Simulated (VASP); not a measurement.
Wanted: the native input for a VASP 6.6.1 run.

* Task: single point
* Functional: PBE
* Potentials or basis: VASP PAW PBE potentials, release 64 (Ti_sv, W_sv, C)
* Cutoff: 520 eV
* k mesh: 12 × 12 × 4
* Occupations: gaussian, width 0.1 eV
* Spin: no spin polarisation
* Dipole correction: no
* Further INCAR settings: ALGO = Normal; EDIFF = 1e-06; NBANDS = 61

The structure of Ti5WC6 lies in POSCAR:

```
Ti5WC6
1.0
    3.0690642104      0.0000000000      0.0000000000
    0.0000000000      3.0690642104      0.0000000000
    0.0000000000      0.0000000000     12.9884289221
Ti W C
5 1 6
Direct
    0.0000000000      0.0000000000      0.8303965353
    0.5000000000      0.5000000000      0.6656255558
    0.0000000000      0.0000000000      0.5000000000
    0.5000000000      0.5000000000      0.3343744442
    0.0000000000      0.0000000000      0.1696034647
    0.5000000000      0.5000000000      0.0000000000
    0.0000000000      0.0000000000      0.6668028966
    0.5000000000      0.5000000000      0.5000000000
    0.0000000000      0.0000000000      0.3331971034
    0.5000000000      0.5000000000      0.1659063914
    0.0000000000      0.0000000000      0.0000000000
    0.5000000000      0.5000000000      0.8340936086
```

These files were run (other wordings do the same):

INCAR

```
SYSTEM = Ti5WC6
  PREC = Accurate
  ENCUT = 520
  EDIFF = 1E-6
  ISMEAR = 0
  SIGMA = 0.1
  LREAL = .False.
  LASPH = .True.
  NELM = 80
  ALGO = Normal
  ISIF = 2
  LWAVE = .False.
  LCHARG = .False.
  GGA = PE
  NBANDS = 61
```

KPOINTS

```
regular mesh
0
Gamma
  12 12 4
  0 0 0
```

Potentials or basis: VASP PAW PBE potentials, release 64 (Ti_sv, W_sv, C).

Run with:

```bash
$ cat potpaw_PBE.64/Ti_sv/POTCAR potpaw_PBE.64/W_sv/POTCAR potpaw_PBE.64/C/POTCAR > POTCAR
$ mpirun -np 1 vasp_std > vasp.out
```

Results of the run:

The pressure is 0.3 GPa and the largest force is 0.012 eV/Å. The band gap on the k mesh is zero (bands 49 and 50 overlap by 1.47 eV).

Caveat: spin-orbit coupling is left out, which moves the levels of the heavy elements.

It took 21 min on 1 thread of Intel Xeon 8481C, on a shared host, peak memory 0.58 GiB.
